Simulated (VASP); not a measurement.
# Mn in VASP: single point with RPBE

Aim: the single point of Mn with RPBE.

Program: VASP 6.6.1. These are calculated values, not measurements. Logs are shortened: lines on timing, memory, paths and dates and some standing lists are left out, and cuts for length are marked.

### Step 1. The cell of the first run

The typed cell holds 2 atoms: a = 2.500 Å, b = 2.500 Å, c = 4.041 Å, α = 90.01°, β = 90.01°, γ = 119.99°.

This isn't the form of Mn at room conditions, which is a 58-atom cubic cell.

### Step 2. Single point, RPBE

INCAR

```
SYSTEM = Mn
ALGO = Normal
EDIFF = 1E-6
ENCUT = 520
GGA = RP
ISIF = 2
ISMEAR = -1
ISYM = 0
LASPH = .True.
LCHARG = .False.
LREAL = .False.
LWAVE = .False.
NBANDS = 20
NELM = 100
PREC = Accurate
SIGMA = 0.1
```

KPOINTS

```
k-points
0
Gamma
  14 14 10
  0 0 0
```

POSCAR

```
Mn
1.0
   -1.3815016831      1.6806066123      1.2322232461
    1.6806066123     -1.3815016831      1.2322232461
    2.8164266320      2.8164266320     -0.6844120205
Mn
2
Direct
    0.0417013390      0.9582986610      1.0000000000
    0.7082986610      0.2917013390      0.5000000000
```

Potentials or basis: VASP PAW PBE potentials, release 64 (Mn_pv).

Command:

```sh
> cat potpaw_PBE.64/Mn_pv/POTCAR > POTCAR
> mpirun -np 1 vasp_std > vasp.out
```

OUTCAR:

```text
SYSTEM = Mn
   EDIFF = 1E-6
   ENCUT = 520
   GGA = RP
   ISIF = 2
   ISMEAR = -1
   ISYM = 0
   LASPH = .True.
   LREAL = .False.
   NELM = 100
   PREC = Accurate

 ion  position               nearest neighbor table
   1  0.042  0.958  0.000-   2 2.48   2 2.48   2 2.48   2 2.48   2 2.48   2 2.48
   2  0.708  0.292  0.500-   1 2.48   1 2.48   1 2.48   1 2.48   1 2.48   1 2.48

IMPORTANT INFORMATION: All symmetrisations will be switched off!
NOSYMM: (Re-)initialisation of all symmetry stuff for point group C_1.

----------------------------------------------------------------------------------------

                                     Primitive cell

  volume of cell :      21.8807

  direct lattice vectors                    reciprocal lattice vectors
    -1.381501683  1.680606612  1.232223246    -0.115396033  0.211176349  0.394145963
     1.680606612 -1.381501683  1.232223246     0.211176349 -0.115396033  0.394145963
     2.816426632  2.816426632 -0.684412021     0.172443980  0.172443980 -0.041858360

  length of vectors
     2.500271908  2.500271908  4.041402945     0.461803784  0.461803784  0.247438830

  position of ions in fractional coordinates (direct lattice)
     0.041701339  0.958298661  0.000000000
     0.708298661  0.291701339  0.500000000

  ion indices of the primitive-cell ions
   primitive index   ion index
                 1           1
                 2           2

----------------------------------------------------------------------------------------

 KPOINTS: k-points

Automatic generation of k-mesh.
 Grid dimensions read from file:
 generate k-points for:   14   14   10

 Generating k-lattice:

  Cartesian coordinates                     Fractional coordinates (reciprocal lattice)
    -0.008242574  0.015084025  0.028153283     0.071428571  0.000000000 -0.000000000
     0.015084025 -0.008242574  0.028153283     0.000000000  0.071428571 -0.000000000
     0.017244398  0.017244398 -0.004185836    -0.000000000 -0.000000000  0.100000000

  Length of vectors
     0.032985985  0.032985985  0.024743883

  Shift w.r.t. Gamma in fractional coordinates (k-lattice)
     0.000000000  0.000000000  0.000000000

 Subroutine IBZKPT returns following result:
 ===========================================

 Found    984 irreducible k-points:

 Following reciprocal coordinates:
            Coordinates               Weight
  0.000000  0.000000  0.000000      1.000000
  0.071429 -0.000000  0.000000      2.000000
  0.000000 -0.071429 -0.000000      2.000000
  0.142857  0.000000 -0.000000      2.000000
  0.000000 -0.142857  0.000000      2.000000
  0.214286 -0.000000 -0.000000      2.000000
[... 16 lines left out ...]
  0.357143  0.071429 -0.000000      2.000000
 -0.071429 -0.357143  0.000000      2.000000
 [... further k-points ...]
   k-points           NKPTS =    984   k-points in BZ     NKDIM =    984   number of bands    NBANDS=     20
   number of dos      NEDOS =    301   number of ions     NIONS =      2
   total plane-waves  NPLWV =  12000
   dimension x,y,z NGX =    20 NGY =   20 NGZ =   30
   dimension x,y,z NGXF=    40 NGYF=   40 NGZF=   60
   ions per type =               2
   NGX,Y,Z   is equivalent  to a cutoff of  13.30, 13.30, 12.34 a.u.
   NGXF,Y,Z  is equivalent  to a cutoff of  26.60, 26.60, 24.68 a.u.
 SYSTEM =  Mn
   PREC   = accura    normal or accurate (medium, high low for compatibility)
   ISTART =      0    job   : 0-new  1-cont  2-samecut
   ICHARG =      2    charge: 1-file 2-atom 10-const
   ISPIN  =      1    spin polarized calculation?
   LNONCOLLINEAR =      F non collinear calculations
   LSORBIT =      F    spin-orbit coupling
   LASPH  =      T    aspherical Exc in radial PAW
   ENCUT  =  520.0 eV  38.22 Ry    6.18 a.u.   4.65  4.65  7.51*2*pi/ulx,y,z
   NELM   =    100;   NELMIN=  2; NELMDL= -5     # of ELM steps
   EDIFF  = 0.1E-05   stopping-criterion for ELM
   LREAL  =      F    real-space projection
   EDIFFG = 0.1E-04   stopping-criterion for IOM
   NSW    =      0    number of steps for IOM
   IBRION =     -1    ionic relax: 0-MD 1-quasi-New 2-CG
   NFREE  =      0    steps in history (QN), initial steepest desc. (CG)
   ISIF   =      2    stress and relaxation
   ISYM   =      0    0-nonsym 1-usesym 2-fastsym
   POTIM  = 0.5000    time-step for ionic-motion
   TEBEG  =    0.0;   TEEND  =   0.0 temperature during run
   PSTRESS=    0.0 pullay stress
   NELECT =      26.0000    total number of electrons
   NUPDOWN=      -1.0000    fix difference up-down
   EMIN   =  10.00;   EMAX   =-10.00  energy-range for DOS
   EFERMI =   0.00;   METHOD = LEGACY
   ISMEAR =    -1;   SIGMA  =   0.10  broadening in eV -4-tet -1-fermi 0-gaus
   EFERMI_NEDOS =   21; number of points for ismear=-14 and -15
   IALGO  =     38    algorithm
   IMIX   =      4    mixing-type and parameters
     AMIX     =   0.40;   BMIX     =  1.00
     AMIX_MAG =   1.60;   BMIX_MAG =  1.00
  volume/ion in A,a.u.               =      10.94        73.83
  Fermi-wavevector in a.u.,A,eV,Ry     =   1.733985  3.276756 40.908687  3.006704
  Thomas-Fermi vector in A             =   2.807867
   LORBIT       =      0    0 simple, 1 ext, 2 COOP (PROOUT), +10 PAW based schemes
   GGA     = RP    functional components
   LHFCALC =     F    Hartree Fock is set to
   AEXX    =    0.0000 exact exchange contribution
   IVDW    =     0    specifies the selected vdW correction
   LEPSILON=     F    determine dielectric tensor
   LRPA    =     F    only Hartree local field effects (RPA)
 non-spin polarized calculation
  energy-cutoff  :      520.00
  volume of cell :       21.88
 maximum number of plane-waves:       604
   NGX =  9   NGY =  9   NGZ = 15

 number of electron      26.0000032 magnetization

 Free energy of the ion-electron system (eV)
  ---------------------------------------------------
  ext. energy  EPLUGINS =         0.00000000
  ---------------------------------------------------
  free energy    TOTEN  =       -16.83221521 eV

  energy without entropy =      -16.73537154  energy(sigma->0) =      -16.78379337

 E-fermi :  10.2478     XC(G=0): -13.7886

 val. band max:       10.2471528284   @ k =  -0.2143   0.0000   0.3000
 cond. band min:      10.2546511566   @ k =   0.1429   0.1429   0.1000
 fundamental gap:      0.0074983281
 Fermi energy:        10.2477794259

 k-point     1 :       0.0000    0.0000    0.0000
  band No.  band energies     occupation
      1     -38.0637      2.00000
      2     -37.4504      2.00000
      3     -37.4502      2.00000
      4     -37.3512      2.00000
      5     -37.3512      2.00000
      6     -37.3351      2.00000
[... 12 lines left out ...]
     19      19.3469      0.00000
     20      30.7996      0.00000

 k-point     2 :       0.0714   -0.0000    0.0000
  band No.  band energies     occupation
      1     -38.0517      2.00000
      2     -37.4763      2.00000
      3     -37.4586      2.00000
      4     -37.3783      2.00000
      5     -37.3551      2.00000
      6     -37.3397      2.00000
[... 12 lines left out ...]
     19      19.3478      0.00000
     20      30.4234      0.00000

 k-point     3 :       0.0000   -0.0714   -0.0000
  band No.  band energies     occupation
      1     -38.0517      2.00000
      2     -37.4763      2.00000
      3     -37.4586      2.00000
      4     -37.3783      2.00000
      5     -37.3551      2.00000
      6     -37.3397      2.00000
[... 12 lines left out ...]
     19      19.3478      0.00000
     20      30.4234      0.00000

 k-point     4 :       0.1429    0.0000   -0.0000
  band No.  band energies     occupation
      1     -38.0172      2.00000
      2     -37.5494      2.00000
      3     -37.4816      2.00000
      4     -37.4530      2.00000
      5     -37.3663      2.00000
      6     -37.3535      2.00000
[... 12 lines left out ...]
     19      19.3596      0.00000
     20      28.6329      0.00000

 k-point     5 :       0.0000   -0.1429    0.0000
  band No.  band energies     occupation
      1     -38.0172      2.00000
      2     -37.5494      2.00000
      3     -37.4816      2.00000
      4     -37.4530      2.00000
      5     -37.3663      2.00000
      6     -37.3535      2.00000
[... 12 lines left out ...]
     19      19.3596      0.00000
     20      28.6329      0.00000

 k-point     6 :       0.2143   -0.0000   -0.0000
  band No.  band energies     occupation
      1     -37.9640      2.00000
      2     -37.6558      2.00000
      3     -37.5586      2.00000
      4     -37.5139      2.00000
      5     -37.3835      2.00000
      6     -37.3768      2.00000
[... 12 lines left out ...]
     19      19.3980      0.00000
     20      25.9397      0.00000

 k-point     7 :       0.0000   -0.2143    0.0000
  band No.  band energies     occupation
      1     -37.9640      2.00000
      2     -37.6558      2.00000
      3     -37.5586      2.00000
      4     -37.5139      2.00000
      5     -37.3835      2.00000
      6     -37.3768      2.00000
[... 12 lines left out ...]
     19      19.3980      0.00000
     20      25.9397      0.00000
[... 277 lines left out ...]
 k-point    20 :      -0.0714   -0.2143    0.0000
  band No.  band energies     occupation
      1     -37.9249      2.00000
      2     -37.7156      2.00000
      3     -37.6380      2.00000
      4     -37.5281      2.00000
      5     -37.4063      2.00000
      6     -37.3956      2.00000
[... 12 lines left out ...]
     19      19.4612      0.00000
     20      24.6252      0.00000

 k-point    21 :       0.2857    0.0714   -0.0000
  band No.  band energies     occupation
      1     -37.8564      2.00000
      2     -37.8282      2.00000
      3     -37.7331      2.00000
      4     -37.5707      2.00000
      5     -37.4324      2.00000
      6     -37.4281      2.00000
[... 12 lines left out ...]
     19      19.3546      0.00000
     20      22.3405      0.00000

 k-point    22 :      -0.0714   -0.2857    0.0000
  band No.  band energies     occupation
      1     -37.8564      2.00000
      2     -37.8282      2.00000
      3     -37.7331      2.00000
      4     -37.5707      2.00000
      5     -37.4324      2.00000
      6     -37.4281      2.00000
[... 12 lines left out ...]
     19      19.3546      0.00000
     20      22.3405      0.00000

 k-point    23 :       0.3571    0.0714   -0.0000
  band No.  band energies     occupation
      1     -37.9190      2.00000
      2     -37.8093      2.00000
      3     -37.7895      2.00000
      4     -37.6027      2.00000
      5     -37.4739      2.00000
      6     -37.4458      2.00000
[... 12 lines left out ...]
     19      20.0380      0.00000
     20      21.7201      0.00000

 k-point    24 :      -0.0714   -0.3571    0.0000
  band No.  band energies     occupation
      1     -37.9190      2.00000
      2     -37.8093      2.00000
      3     -37.7895      2.00000
      4     -37.6027      2.00000
      5     -37.4739      2.00000
      6     -37.4458      2.00000
[... 12 lines left out ...]
     19      20.0380      0.00000
     20      21.7201      0.00000

 [... further k-points ...]
[... 5 lines left out ...]
  --------------------------------------------------------------------------------------
  -------------------------------------------------------------------------------------
  Total       -0.0010078     -0.0010070      0.0044416     -0.0086182      0.0036429      0.0036422
  in kB       -0.0737924     -0.0737322      0.3252269     -0.6310517      0.2667480      0.2666943
  external PRESSURE =       0.0592341 kB  Pullay stress =       0.0000000 kB

 VOLUME and BASIS-vectors are now :
 -----------------------------------------------------------------------------
  energy-cutoff  :      520.00
  volume of cell :       21.88
      direct lattice vectors                 reciprocal lattice vectors
    -1.381501683  1.680606612  1.232223246    -0.115396033  0.211176349  0.394145963
     1.680606612 -1.381501683  1.232223246     0.211176349 -0.115396033  0.394145963
     2.816426632  2.816426632 -0.684412021     0.172443980  0.172443980 -0.041858360

 POSITION                                       TOTAL-FORCE (eV/Angst)
 -----------------------------------------------------------------------------------
      1.55291     -1.25381      1.23222         0.000194     -0.000193     -0.000000
      0.91993      2.19560      0.89002        -0.000194      0.000193      0.000000
 -----------------------------------------------------------------------------------
    total drift:                                0.000000     -0.000002      0.000001

  FREE ENERGIE OF THE ION-ELECTRON SYSTEM (eV)
  ---------------------------------------------------
  free  energy   TOTEN  =       -16.8322152087 eV

  energy  without entropy=      -16.7353715383  energy(sigma->0) =      -16.78379337
```

Wall time 3.1 min (1 thread of Intel Xeon Platinum 8488C (Sapphire Rapids), shared host); peak memory 0.42 GiB.

What came out:

| Quantity | Value |
| --- | --- |
| Free energy | -16.8322 eV |
| Pressure | 0.0 GPa |
| Band gap on the k mesh | zero (bands 13 and 14 overlap by 2.11 eV) |

Stress tensor (GPa, compression positive):
```
-0.01 -0.06  0.03
-0.06 -0.01  0.03
 0.03  0.03  0.03
```

Caveat: the PAW data sets were made with another functional, which shifts forces and pressure a little; the run has no spin polarisation.
